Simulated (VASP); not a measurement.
# InGaSe (P4/mmm) in VASP: notebook, part 2 of 2

VASP 6.6.1. The steps go on from the part before.

## (3) Relaxation of cell and atoms, PBE

This run uses another cell than the first one, of 27.52 Å³/atom.

File INCAR:

```
PREC = Accurate ; ENCUT = 500
EDIFF = 1E-7 ; ISMEAR = 0
SIGMA = 0.15 ; LREAL = F
LASPH = T ; NELM = 120
ALGO = Normal ; ISIF = 3
LWAVE = F ; LCHARG = F
GGA = PE ; IBRION = 2
NSW = 36 ; EDIFFG = -0.08
GGA_COMPAT = F ; NELMIN = 4
```

File KPOINTS:

```
Automatic mesh
0
Gamma
  4 4 3
```

File POSCAR:

```
InGaSe
1.0
    3.9255327400      0.0000000000      0.0000000000
    0.0000000000      3.9255327400      0.0000000000
    0.0000000000      0.0000000000      5.3567987900
In Ga Se
1 1 1
Direct
    0.0000000000      0.0000000000      0.0000000000
    0.5000000000      0.5000000000      0.5000000000
    0.0000000000      0.0000000000      0.5000000000
```

Potentials or basis: VASP PAW PBE potentials, release 64 (In_d, Ga_d, Se).

Command:

```console
$ cat potpaw_PBE.64/In_d/POTCAR potpaw_PBE.64/Ga_d/POTCAR potpaw_PBE.64/Se/POTCAR > POTCAR
$ mpirun -np 1 vasp_std > vasp.out
```

Wall time 5 min (1 thread of Intel Xeon 8481C, shared host); peak memory 0.2 GiB.

It converged, with:

| Quantity | Value |
| --- | --- |
| Free energy | -9.0578 eV |
| Relaxed volume | 31.22 Å³/atom |
| Relaxed cell | a = 3.784 Å, b = 3.784 Å, c = 6.542 Å, α = 90.00°, β = 90.00°, γ = 90.00° |
| Space group after relaxing (to 0.1 Å) | P4/mmm (No. 123) |
| Energy gained by relaxing | 200.6 meV/atom |
| Ionic steps | 10 |
| Pressure after relaxing | -0.1 GPa |
| Band gap on the k mesh | zero (bands 16 and 17 overlap by 1.24 eV) |

Stress tensor (GPa, compression positive):
```
 0.00  0.00  0.00
 0.00  0.00  0.00
 0.00  0.00 -0.19
```

The path:
| step | energy change (eV) | largest force (eV/Å) | pressure (GPa) | volume (Å³) |
| --- | --- | --- | --- | --- |
| 1 | 0.0000 | 0.0000 | 4.62 | 82.55 |
| 2 | -0.3594 | 0.0000 | 0.57 | 92.25 |
| 3 | -0.4385 | 0.0000 | -1.32 | 98.99 |
| 4 | -0.4401 | 0.0000 | -1.68 | 100.52 |
| 5 | -0.5533 | 0.0000 | -1.44 | 97.92 |
| 6 | -0.5296 | 0.0000 | 1.33 | 92.49 |
| 7 | -0.5961 | 0.0000 | -0.74 | 95.87 |
| 8 | -0.5976 | 0.0000 | -0.46 | 95.37 |
| 9 | -0.5976 | 0.0000 | -0.52 | 95.48 |
| 10 | -0.6017 | 0.0000 | -0.06 | 93.67 |

Final structure:
```
CELL_PARAMETERS angstrom
3.78391 0.00000 0.00000
0.00000 3.78391 0.00000
0.00000 0.00000 6.54239
ATOMIC_POSITIONS crystal
In 0.00000 0.00000 0.00000
Ga 0.50000 0.50000 0.50000
Se 0.00000 0.00000 0.50000
```

Levels at points of the mesh, in eV from the Fermi level:
| k point | band 13 | band 14 | band 15 | band 16 | band 17 | band 18 | band 19 | band 20 |
| --- | --- | --- | --- | --- | --- | --- | --- | --- |
| (0.00, 0.00, 0.00) | -4.41 | -3.27 | -2.76 | -2.76 | 2.81 | 4.53 | 4.53 | 4.85 |
| (0.50, 0.00, 0.00) | -4.18 | -3.25 | -1.49 | -0.84 | 0.42 | 2.12 | 2.30 | 3.01 |
| (0.50, 0.50, 0.00) | -5.27 | -4.72 | -2.67 | -2.65 | 0.57 | 0.57 | 2.14 | 4.27 |

Caveat: the k points lie up to 0.42 Å⁻¹ apart in the final cell, too coarse for converged energies and pressures of a metal; a cell axis changed by over 15 % at a fixed basis, so the end point is rough; spin-orbit coupling is left out, which moves the levels of the heavy elements.

## (4) Single point, PBE

This run uses another cell than the first one, of 28.67 Å³/atom.

File INCAR:

```
SYSTEM = InGaSe
PREC = Accurate
ENCUT = 500
EDIFF = 1E-6
ISMEAR = 0
SIGMA = 0.15
LREAL = .FALSE.
LASPH = .TRUE.
NELM = 120
ALGO = Normal
ISIF = 2
LWAVE = .FALSE.
LCHARG = .TRUE.
GGA = PE
LELF = .TRUE.
LVHAR = .TRUE.
NBANDS = 23
GGA_COMPAT = .FALSE.
```

File KPOINTS:

```
Automatic mesh
0
G
  4 4 3
  0 0 0
```

File POSCAR:

```
InGaSe
1.0
    4.1739503681      0.0000000000      0.0000000000
    0.0000000000      4.1739503681      0.0000000000
    0.0000000000      0.0000000000      4.9363261884
In Ga Se
1 1 1
Direct
    0.0000000000      0.0000000000      0.0000000000
    0.5000000000      0.5000000000      0.0000000000
    0.5000000000      0.5000000000      0.5000000000
```

Potentials or basis: VASP PAW PBE potentials, release 64 (In_d, Ga_d, Se).

Command:

```console
$ cat potpaw_PBE.64/In_d/POTCAR potpaw_PBE.64/Ga_d/POTCAR potpaw_PBE.64/Se/POTCAR > POTCAR
$ mpirun -np 1 vasp_std > vasp.out
```

OUTCAR:

```text
SYSTEM = InGaSe
   PREC = Accurate
   ENCUT = 500
   EDIFF = 1E-6
   ISMEAR = 0
   LREAL = .FALSE.
   LASPH = .TRUE.
   NELM = 120
   ISIF = 2
   GGA = PE

 ion  position               nearest neighbor table
   1  0.000  0.000  0.000-   2 2.95   2 2.95   2 2.95   2 2.95
   2  0.500  0.500  0.000-   3 2.47   3 2.47   1 2.95   1 2.95   1 2.95   1 2.95
   3  0.500  0.500  0.500-   2 2.47   2 2.47

  LATTYP: Found a simple tetragonal cell.
 ALAT       =     4.1739503681
 C/A-ratio  =     1.1826509070

  Lattice vectors:

 A1 = (   4.1739503681,   0.0000000000,   0.0000000000)
 A2 = (   0.0000000000,   4.1739503681,   0.0000000000)
 A3 = (   0.0000000000,   0.0000000000,   4.9363261884)

Analysis of symmetry for initial positions (statically):
=====================================================================
 Subroutine PRICEL returns:
 Original cell was already a primitive cell.

 Routine SETGRP: Setting up the symmetry group for a
 simple tetragonal supercell.

 Subroutine GETGRP returns: Found 16 space group operations
 (whereof 16 operations were pure point group operations)
[... 149 lines left out ...]
  free energy    TOTEN  =        -8.66301223 eV

  energy without entropy =       -8.65689392  energy(sigma->0) =       -8.65995308

 E-fermi :   3.3550     XC(G=0):  -9.0185

 val. band max:        3.1691048112   @ k =   0.5000   0.0000   0.3333
 cond. band min:       3.5533957861   @ k =   0.5000   0.2500   0.3333
 fundamental gap:      0.3842909750
 Fermi energy:         3.3550232090

 k-point     1 :       0.0000    0.0000    0.0000
  band No.  band energies     occupation
      1     -11.7862      2.00000
      2     -11.7333      2.00000
      3     -11.6277      2.00000
      4     -11.5464      2.00000
      5     -11.5464      2.00000
      6     -11.1416      2.00000
[... 301 lines left out ...]
     22      11.4930      0.00000
     23      13.3823      0.00000

------------------------ aborting loop because EDIFF is reached ----------------------------------------

  FORCE on cell =-STRESS in cart. coord.  units (eV):
  Direction    XX          YY          ZZ          XY          YZ          ZX
  --------------------------------------------------------------------------------------
  -------------------------------------------------------------------------------------
  Total       -0.0767383     -0.0767383     -0.0177072      0.0000000     -0.0000000      0.0000000
  in kB       -1.4296328     -1.4296328     -0.3298854      0.0000000     -0.0000000      0.0000000
  external PRESSURE =      -1.0630504 kB  Pullay stress =       0.0000000 kB

 VOLUME and BASIS-vectors are now :
 -----------------------------------------------------------------------------
  energy-cutoff  :      500.00
  volume of cell :       86.00
      direct lattice vectors                 reciprocal lattice vectors
     4.173950368  0.000000000  0.000000000     0.239581191  0.000000000  0.000000000
     0.000000000  4.173950368  0.000000000     0.000000000  0.239581191  0.000000000
     0.000000000  0.000000000  4.936326188     0.000000000  0.000000000  0.202579806

 POSITION                                       TOTAL-FORCE (eV/Angst)
 -----------------------------------------------------------------------------------
      0.00000      0.00000      0.00000         0.000000      0.000000      0.000000
      2.08698      2.08698      0.00000         0.000000      0.000000      0.000000
      2.08698      2.08698      2.46816         0.000000      0.000000      0.000000
 -----------------------------------------------------------------------------------
    total drift:                                0.000000      0.000000     -0.000000

  FREE ENERGIE OF THE ION-ELECTRON SYSTEM (eV)
  ---------------------------------------------------
  free  energy   TOTEN  =        -8.6630122316 eV

  energy  without entropy=       -8.6568939248  energy(sigma->0) =       -8.65995308
```

It took 20 s on 1 thread of Intel Xeon 8481C, shared host; peak memory 0.19 GiB.

Results:

| Quantity | Value |
| --- | --- |
| Free energy | -8.6630 eV |
| Pressure | -0.1 GPa |
| Band gap on the k mesh | zero (bands 16 and 17 overlap by 2.09 eV) |

Stress tensor (GPa, compression positive):
```
-0.14  0.00  0.00
 0.00 -0.14  0.00
 0.00  0.00 -0.03
```

Caveat: the k points lie up to 0.42 Å⁻¹ apart, too coarse for converged energies and pressures of a metal; spin-orbit coupling is left out, which moves the levels of the heavy elements.

## (5) Overview

```csv
task,cell,gap on the mesh (eV),pressure (GPa),relaxed volume (Å³/atom)
relaxation of cell and atoms,"relaxed from a = 3.850, b = 3.850, c = 5.846 Å, 3 atoms, atomic positions A",none,-0.3,31.15
relaxation of cell and atoms,"relaxed from a = 3.926, b = 3.926, c = 5.357 Å, 3 atoms, atomic positions B",none,-0.1,31.22
single point,"a = 4.174, b = 4.174, c = 4.936 Å, 3 atoms, atomic positions C",none,-0.1,-
```

Alike in all rows: level PBE; potentials or basis VASP PAW PBE potentials, release 64 (In_d, Ga_d, Se); no spin polarisation; k mesh 4 × 4 × 3; cutoff (eV) 500; smearing gaussian 0.15 eV.

Caveats: all runs use coarse meshes; spin-orbit coupling is left out, which moves the levels of the heavy elements; a cell axis changed by over 15 % at a fixed basis, so the end point is rough (at least some runs).

Absolute energies hang on the potentials; compare differences alone.

The gap in the log of VASP goes by the Fermi energy; the results here count the filled bands.